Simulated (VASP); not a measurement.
Write the native input for VASP 6.6.1 that does the following.

```yaml
Task: single point
Functional: PBE
Potentials_or_basis: VASP PAW PBE potentials, release 64 (Ag)
Cutoff: 500 eV
k_mesh: 8 × 8 × 8
Occupations: gaussian, width 0.05 eV
Spin: no spin polarisation
Dipole_correction: no
Further_INCAR_settings: ALGO = Normal; EDIFF = 1e-06; NBANDS = 12
```

The structure of Ag lies in POSCAR:

```
Ag
1.0
   -1.6494134206      1.6494134206      1.6494134206
    1.6494134206     -1.6494134206      1.6494134206
    1.6494134206      1.6494134206     -1.6494134206
Ag
1
Direct
    0.0000000000      0.0000000000      0.0000000000
```

This isn't the form of Ag at room conditions, which is fcc.

One way to write it, as run:

INCAR

```
SYSTEM = Ag
PREC = Accurate ; ENCUT = 500
EDIFF = 1E-6 ; ISMEAR = 0
SIGMA = 0.05 ; LREAL = .FALSE.
LASPH = .TRUE. ; NELM = 120
ALGO = Normal ; ISIF = 2
LWAVE = .FALSE. ; LCHARG = .FALSE.
GGA = PE ; NBANDS = 12
GGA_COMPAT = .FALSE.
```

KPOINTS

```
Automatic mesh
0
G
  8 8 8
  0 0 0
```

Potentials or basis: VASP PAW PBE potentials, release 64 (Ag).

Launch:

```sh
$ cat potpaw_PBE.64/Ag/POTCAR > POTCAR
$ mpirun -np 1 vasp_std > vasp.out
```

It gave:

| Quantity | Value |
| --- | --- |
| Pressure | 0.0 GPa |
| Band gap on the k mesh | zero (an odd number of electrons rules out a gap without spin polarisation) |

It took 6.2 s on 1 thread of Intel Xeon 8481C, on a shared host, peak memory 0.14 GiB.
